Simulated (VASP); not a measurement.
# Bi2Te3 in VASP: settings compared

Bi2Te3 is run at these levels: PBE+D3(BJ), r2SCAN; tasks: single point.

Program: VASP 6.6.1. These are calculated values, not measurements. Logs are shortened: lines on timing, memory, paths and dates and some standing lists are left out, and cuts for length are marked.

## 1. The cell of the first run

The cell holds a slab with vacuum, 10 atoms: a = 4.386 Å, b = 4.386 Å, c = 61.237 Å, α = 90.00°, β = 90.00°, γ = 120.00°.

## 2. Single point, PBE+D3(BJ) (a layer taken out of the bulk)

Input file INCAR:

```
PREC = Accurate
ENCUT = 520
EDIFF = 1E-6
ISMEAR = 0
SIGMA = 0.1
LREAL = F
LASPH = T
NELM = 80
ALGO = Normal
ISIF = 2
LWAVE = F
LCHARG = F
LDIPOL = T
IDIPOL = 3
DIPOL = 0.5 0.5 0.500
GGA = PE
IVDW = 12
NBANDS = 59
```

Input file KPOINTS:

```
regular mesh
0
Gamma
  6 6 1
```

Input file POSCAR:

```
Bi2Te3
1.0
    4.3859346053      0.0000000000      0.0000000000
   -2.1929673026      3.7983307875      0.0000000000
    0.0000000000      0.0000000000     61.2372151237
Te Bi
6 4
Direct
    0.0000000000      0.0000000000      0.3561446048
    0.6666666667      0.3333333333      0.4174903970
    0.3333333333      0.6666666667      0.4788361891
    0.6666666667      0.3333333333      0.5211638109
    0.3333333333      0.6666666667      0.5825096030
    0.0000000000      0.0000000000      0.6438553952
    0.3333333333      0.6666666667      0.3844307843
    0.0000000000      0.0000000000      0.4505500097
    0.0000000000      0.0000000000      0.5494499903
    0.6666666667      0.3333333333      0.6155692157
```

Potentials or basis: VASP PAW PBE potentials, release 64 (Te, Bi_d).

On the command line:

```
> cat potpaw_PBE.64/Te/POTCAR potpaw_PBE.64/Bi_d/POTCAR > POTCAR
> mpirun -np 1 vasp_std > vasp.out
```

OUTCAR:

```text
PREC = Accurate
   ENCUT = 520
   EDIFF = 1E-6
   ISMEAR = 0
   LREAL = F
   LASPH = T
   NELM = 80
   ISIF = 2
   GGA = PE
   IVDW = 12
 IVDW          = 12

 ion  position               nearest neighbor table
   1  0.000  0.000  0.356-   7 3.07   7 3.07   7 3.07
   2  0.667  0.333  0.417-   8 3.24   7 3.24   7 3.24   8 3.24   8 3.24   7 3.24
   3  0.333  0.667  0.479-   8 3.07   8 3.07   8 3.07   4 3.62   4 3.62   4 3.62
   4  0.667  0.333  0.521-   9 3.07   9 3.07   9 3.07   3 3.62   3 3.62   3 3.62
   5  0.333  0.667  0.583-   9 3.24  10 3.24  10 3.24   9 3.24   9 3.24  10 3.24
   6  0.000  0.000  0.644-  10 3.07  10 3.07  10 3.07
   7  0.333  0.667  0.384-   1 3.07   1 3.07   1 3.07   2 3.24   2 3.24   2 3.24
   8  0.000  0.000  0.451-   3 3.07   3 3.07   3 3.07   2 3.24   2 3.24   2 3.24
   9  0.000  0.000  0.549-   4 3.07   4 3.07   4 3.07   5 3.24   5 3.24   5 3.24
  10  0.667  0.333  0.616-   6 3.07   6 3.07   6 3.07   5 3.24   5 3.24   5 3.24

  LATTYP: Found a hexagonal cell.
 ALAT       =     4.3859346053
 C/A-ratio  =    13.9621815268

  Lattice vectors:

 A1 = (   4.3859346053,   0.0000000000,   0.0000000000)
 A2 = (  -2.1929673026,   3.7983307875,   0.0000000000)
 A3 = (   0.0000000000,   0.0000000000,  61.2372151237)

Analysis of symmetry for initial positions (statically):
=====================================================================
 Subroutine PRICEL returns:
 Original cell was already a primitive cell.

 Routine SETGRP: Setting up the symmetry group for a
 hexagonal supercell.

 Subroutine GETGRP returns: Found 12 space group operations
 (whereof 12 operations were pure point group operations)
 out of a pool of 24 trial point group operations.

The static configuration has the point symmetry D_3d.

Analysis of symmetry for dynamics (positions and initial velocities):
=====================================================================
 Subroutine PRICEL returns:
 Original cell was already a primitive cell.

 Routine SETGRP: Setting up the symmetry group for a
 hexagonal supercell.

 Subroutine GETGRP returns: Found 12 space group operations
 (whereof 12 operations were pure point group operations)
 out of a pool of 24 trial point group operations.

The dynamic configuration has the point symmetry D_3d.

 Subroutine INISYM returns: Found 12 space group operations
 (whereof 12 operations are pure point group operations),
 and found     1 'primitive' translations

----------------------------------------------------------------------------------------

                                     Primitive cell

  volume of cell :    1020.1649

  direct lattice vectors                    reciprocal lattice vectors
     4.385934605  0.000000000  0.000000000     0.228001575  0.131636771  0.000000000
    -2.192967303  3.798330787  0.000000000     0.000000000  0.263273542  0.000000000
     0.000000000  0.000000000 61.237215124     0.000000000  0.000000000  0.016329939

  length of vectors
     4.385934605  4.385934605 61.237215124     0.263273542  0.263273542  0.016329939

  position of ions in fractional coordinates (direct lattice)
     0.000000000  0.000000000  0.356144605
     0.666666667  0.333333333  0.417490397
     0.333333333  0.666666667  0.478836189
     0.666666667  0.333333333  0.521163811
     0.333333333  0.666666667  0.582509603
     0.000000000  0.000000000  0.643855395
     0.333333333  0.666666667  0.384430784
     0.000000000  0.000000000  0.450550010
     0.000000000  0.000000000  0.549449990
     0.666666667  0.333333333  0.615569216

  ion indices of the primitive-cell ions
   primitive index   ion index
                 1           1
                 2           2
                 3           3
                 4           4
                 5           5
                 6           6
                 7           7
                 8           8
                 9           9
                10          10

----------------------------------------------------------------------------------------

 KPOINTS: regular mesh

Automatic generation of k-mesh.
 Grid dimensions read from file:
 generate k-points for:    6    6    1

 Generating k-lattice:

  Cartesian coordinates                     Fractional coordinates (reciprocal lattice)
     0.038000263  0.021939462  0.000000000     0.166666667 -0.000000000  0.000000000
     0.000000000  0.043878924  0.000000000     0.000000000  0.166666667  0.000000000
     0.000000000  0.000000000  0.016329939     0.000000000  0.000000000  1.000000000

  Length of vectors
     0.043878924  0.043878924  0.016329939

  Shift w.r.t. Gamma in fractional coordinates (k-lattice)
     0.000000000  0.000000000  0.000000000

 Subroutine IBZKPT returns following result:
 ===========================================

 Found      7 irreducible k-points:

 Following reciprocal coordinates:
            Coordinates               Weight
  0.000000  0.000000  0.000000      1.000000
  0.166667  0.000000  0.000000      6.000000
  0.333333  0.000000  0.000000      6.000000
  0.500000  0.000000  0.000000      3.000000
  0.166667  0.166667  0.000000      6.000000
  0.333333  0.166667  0.000000     12.000000
  0.333333  0.333333  0.000000      2.000000
   k-points           NKPTS =      7   k-points in BZ     NKDIM =      7   number of bands    NBANDS=     59
   number of dos      NEDOS =    301   number of ions     NIONS =     10
   total plane-waves  NPLWV = 622080
   dimension x,y,z NGX =    36 NGY =   36 NGZ =  480
   dimension x,y,z NGXF=    72 NGYF=   72 NGZF=  960
   ions per type =               6   4
   NGX,Y,Z   is equivalent  to a cutoff of  13.65, 13.65, 13.03 a.u.
   NGXF,Y,Z  is equivalent  to a cutoff of  27.29, 27.29, 26.06 a.u.
 SYSTEM =  unknown system
   PREC   = accura    normal or accurate (medium, high low for compatibility)
   ISTART =      0    job   : 0-new  1-cont  2-samecut
   ICHARG =      2    charge: 1-file 2-atom 10-const
   ISPIN  =      1    spin polarized calculation?
   LNONCOLLINEAR =      F non collinear calculations
   LSORBIT =      F    spin-orbit coupling
   LASPH  =      T    aspherical Exc in radial PAW
   ENCUT  =  520.0 eV  38.22 Ry    6.18 a.u.   8.15  8.15113.86*2*pi/ulx,y,z
   NELM   =     80;   NELMIN=  2; NELMDL= -5     # of ELM steps
   EDIFF  = 0.1E-05   stopping-criterion for ELM
   LREAL  =      F    real-space projection
   EDIFFG = 0.1E-04   stopping-criterion for IOM
   NSW    =      0    number of steps for IOM
   IBRION =     -1    ionic relax: 0-MD 1-quasi-New 2-CG
   NFREE  =      0    steps in history (QN), initial steepest desc. (CG)
   ISIF   =      2    stress and relaxation
   ISYM   =      2    0-nonsym 1-usesym 2-fastsym
   POTIM  = 0.5000    time-step for ionic-motion
   TEBEG  =    0.0;   TEEND  =   0.0 temperature during run
   PSTRESS=    0.0 pullay stress
   NELECT =      96.0000    total number of electrons
   NUPDOWN=      -1.0000    fix difference up-down
   EMIN   =  10.00;   EMAX   =-10.00  energy-range for DOS
   EFERMI =   0.00;   METHOD = LEGACY
   ISMEAR =     0;   SIGMA  =   0.10  broadening in eV -4-tet -1-fermi 0-gaus
   EFERMI_NEDOS =   21; number of points for ismear=-14 and -15
   IALGO  =     38    algorithm
   IMIX   =      4    mixing-type and parameters
     AMIX     =   0.40;   BMIX     =  1.00
     AMIX_MAG =   1.60;   BMIX_MAG =  1.00
  volume/ion in A,a.u.               =     102.02       688.44
  Fermi-wavevector in a.u.,A,eV,Ry     =   0.744632  1.407151  7.544118  0.554477
  Thomas-Fermi vector in A             =   1.840030
   LORBIT       =      0    0 simple, 1 ext, 2 COOP (PROOUT), +10 PAW based schemes
   GGA     = PE    functional components
   LHFCALC =     F    Hartree Fock is set to
   AEXX    =    0.0000 exact exchange contribution
   IVDW    =    12    specifies the selected vdW correction
   LEPSILON=     F    determine dielectric tensor
   LRPA    =     F    only Hartree local field effects (RPA)
 non-spin polarized calculation
 Gauss-broadening in eV      SIGMA  =   0.10
  energy-cutoff  :      520.00
  volume of cell :     1020.16
 maximum number of plane-waves:     27509
 NGX is ok and might be reduce to    36

 dipolmoment           0.000000      0.000000     -0.000000 electrons x Angstroem

 number of electron      95.9999994 magnetization

 dipolmoment           0.000000      0.000000      0.000000 electrons x Angstroem

 Free energy of the ion-electron system (eV)
  ---------------------------------------------------
  ext. energy  EPLUGINS =         0.00000000
  ---------------------------------------------------
  free energy    TOTEN  =       -36.64984167 eV

  energy without entropy =      -36.64984030  energy(sigma->0) =      -36.64984098

 E-fermi :  -1.1222     XC(G=0):  -3.3194

 val. band max:       -1.4002837601   @ k =   0.0000   0.0000   0.0000
 cond. band min:      -0.8441918541   @ k =   0.0000   0.0000   0.0000
 fundamental gap:      0.5560919060
 Fermi energy:        -1.1222375424

 k-point     1 :       0.0000    0.0000    0.0000
  band No.  band energies     occupation
      1     -24.3958      2.00000
      2     -24.3958      2.00000
      3     -24.3957      2.00000
      4     -24.3957      2.00000
      5     -24.3942      2.00000
      6     -24.3942      2.00000
[... 51 lines left out ...]
     58       0.6997      0.00000
     59       0.8749      0.00000

 k-point     2 :       0.1667    0.0000    0.0000
  band No.  band energies     occupation
      1     -24.3978      2.00000
      2     -24.3978      2.00000
      3     -24.3961      2.00000
      4     -24.3960      2.00000
      5     -24.3930      2.00000
      6     -24.3930      2.00000
[... 299 lines left out ...]
     58       2.4837      0.00000
     59       2.6059      0.00000

 k-point     7 :       0.3333    0.3333    0.0000
  band No.  band energies     occupation
      1     -24.3986      2.00000
      2     -24.3986      2.00000
      3     -24.3975      2.00000
      4     -24.3975      2.00000
      5     -24.3968      2.00000
      6     -24.3968      2.00000
[... 51 lines left out ...]
     58       2.9133      0.00000
     59       2.9305      0.00000

------------------------ aborting loop because EDIFF is reached ----------------------------------------

 vacuum level on the upper side and lower side of the slab       (xc-potential included)        -0.005        -0.005

 Edisp (eV)   -4.00918

 E8    (eV) :    -1.9373

  FORCE on cell =-STRESS in cart. coord.  units (eV):
  Direction    XX          YY          ZZ          XY          YZ          ZX
  --------------------------------------------------------------------------------------
  -------------------------------------------------------------------------------------
  Total      -0.67285    -0.67285    -0.04610    -0.00000     0.00000     0.00000
  in kB      -1.05672    -1.05672    -0.07240    -0.00000     0.00000     0.00000
  external pressure =       -0.73 kB  Pullay stress =        0.00 kB

 VOLUME and BASIS-vectors are now :
 -----------------------------------------------------------------------------
  energy-cutoff  :      520.00
  volume of cell :     1020.16
      direct lattice vectors                 reciprocal lattice vectors
     4.385934605  0.000000000  0.000000000     0.228001575  0.131636771  0.000000000
    -2.192967303  3.798330787  0.000000000     0.000000000  0.263273542  0.000000000
     0.000000000  0.000000000 61.237215124     0.000000000  0.000000000  0.016329939

 POSITION                                       TOTAL-FORCE (eV/Angst)
 -----------------------------------------------------------------------------------
      0.00000      0.00000     21.80930        -0.000000      0.000000      0.045550
      2.19297      1.26611     25.56595        -0.000000     -0.000000      0.050284
     -0.00000      2.53222     29.32259         0.000000     -0.000000      0.045511
      2.19297      1.26611     31.91462        -0.000000      0.000000     -0.045511
     -0.00000      2.53222     35.67127         0.000000      0.000000     -0.050284
      0.00000      0.00000     39.42791        -0.000000     -0.000000     -0.045550
     -0.00000      2.53222     23.54147         0.000000     -0.000000     -0.076604
      0.00000      0.00000     27.59043        -0.000000      0.000000     -0.062133
      0.00000      0.00000     33.64679        -0.000000      0.000000      0.062133
      2.19297      1.26611     37.69574        -0.000000      0.000000      0.076604
 -----------------------------------------------------------------------------------
    total drift:                                0.000000     -0.000000      0.000000

  FREE ENERGIE OF THE ION-ELECTRON SYSTEM (eV)
  ---------------------------------------------------
  free  energy   TOTEN  =       -40.6590173644 eV

  energy  without entropy=      -40.6590159883  energy(sigma->0) =      -40.65901668

 vacuum level on the upper side and lower side of the slab         3.657         3.657
```

Wall time 31 min (1 thread of Intel Xeon (Emerald Rapids), shared host); peak memory 1.2 GiB.

What came out:

```yaml
Free_energy: -40.6590 eV
Largest_force: 0.077 eV/Å
Band_gap_on_the_k_mesh: 0.56 eV
Dispersion_energy_per_atom: -0.401 eV
```

Forces in eV/Å, atoms in the order of the input:
```
Te   0.000  0.000  0.046
Te   0.000  0.000  0.050
Te   0.000  0.000  0.046
Te   0.000  0.000 -0.046
Te   0.000  0.000 -0.050
Te   0.000  0.000 -0.046
Bi   0.000  0.000 -0.077
Bi   0.000  0.000 -0.062
Bi   0.000  0.000  0.062
Bi   0.000  0.000  0.077
```

Caveat: the cell differs from its parent crystal (a layer taken out of the bulk); spin-orbit coupling is left out, which moves the levels of the heavy elements.

## 3. Single point, r2SCAN

This run uses another cell than the first one.

Input file POSCAR:

```
Bi2Te3
1.0
    4.4122750718      0.0000000000      0.0000000000
   -2.2061375359      3.8211423007      0.0000000000
    0.0000000000      0.0000000000     61.2372151650
Te Bi
6 4
Direct
    0.0000000000      0.0000000000      0.3505638736
    0.6666666667      0.3333333333      0.4119390651
    0.3333333333      0.6666666667      0.4734169754
    0.6666666667      0.3333333333      0.5265830246
    0.3333333333      0.6666666667      0.5880609349
    0.0000000000      0.0000000000      0.6494361264
    0.3333333333      0.6666666667      0.3783365961
    0.0000000000      0.0000000000      0.4454982856
    0.0000000000      0.0000000000      0.5545017144
    0.6666666667      0.3333333333      0.6216634039
```

Input file INCAR.step1:

```
SYSTEM = Bi2Te3
PREC = Accurate
ENCUT = 520
ISMEAR = 0
SIGMA = 0.02
LREAL = .FALSE.
LASPH = .TRUE.
NELM = 80
LDIPOL = .TRUE.
IDIPOL = 3
DIPOL = 0.5 0.5 0.500
NBANDS = 59
GGA = PE
ALGO = Normal
EDIFF = 1E-4
LWAVE = .TRUE.
LCHARG = .FALSE.
KPAR = 4
```

Input file INCAR.step2:

```
SYSTEM = Bi2Te3
PREC = Accurate
ENCUT = 520
EDIFF = 1E-6
ISMEAR = 0
SIGMA = 0.02
LREAL = .FALSE.
LASPH = .TRUE.
NELM = 80
ALGO = Normal
ISIF = 2
LWAVE = .FALSE.
LCHARG = .TRUE.
LDIPOL = .TRUE.
IDIPOL = 3
DIPOL = 0.5 0.5 0.500
METAGGA = R2SCAN
LMIXTAU = .TRUE.
LVHAR = .TRUE.
LVACPOTAV = .TRUE.
NBANDS = 59
ISTART = 1
KPAR = 4
```

Input file KPOINTS:

```
Automatic mesh
0
G
  9 9 1
  0 0 0
```

Potentials or basis: VASP PAW PBE potentials, release 64 (Te, Bi_d).

On the command line:

```
> cat potpaw_PBE.64/Te/POTCAR potpaw_PBE.64/Bi_d/POTCAR > POTCAR
> cp INCAR.step1 INCAR
> mpirun -np 4 vasp_std > vasp.out
> cp INCAR.step2 INCAR
> mpirun -np 4 vasp_std > vasp.out
```

Wall time 47 min (4 MPI ranks of Oxide Virtual Turin-like, shared host); peak memory 1.7 GiB.

Results (log left out):

- Free energy: -389.1076 eV
- Largest force: 0.014 eV/Å
- Band gap on the k mesh: 1.00 eV
- Ionisation potential of the upper face: 5.45 eV

Forces in eV/Å, atoms in the order of the input:
```
Te   0.000  0.000 -0.013
Te   0.000  0.000 -0.001
Te   0.000  0.000  0.014
Te   0.000  0.000 -0.014
Te   0.000  0.000  0.001
Te   0.000  0.000  0.013
Bi   0.000  0.000  0.014
Bi   0.000  0.000 -0.011
Bi   0.000  0.000  0.011
Bi   0.000  0.000 -0.014
```

Levels at points of the mesh, in eV from the valence-band top:
```tsv
k point	band 46	band 47	band 48	band 49	band 50	band 51
(0.00, 0.00, 0.00)	-0.56	-0.56	0.00	1.00	1.09	1.44
```

Caveat: the PAW data sets were made with another functional, which shifts forces and pressure a little; spin-orbit coupling is left out, which moves the levels of the heavy elements.
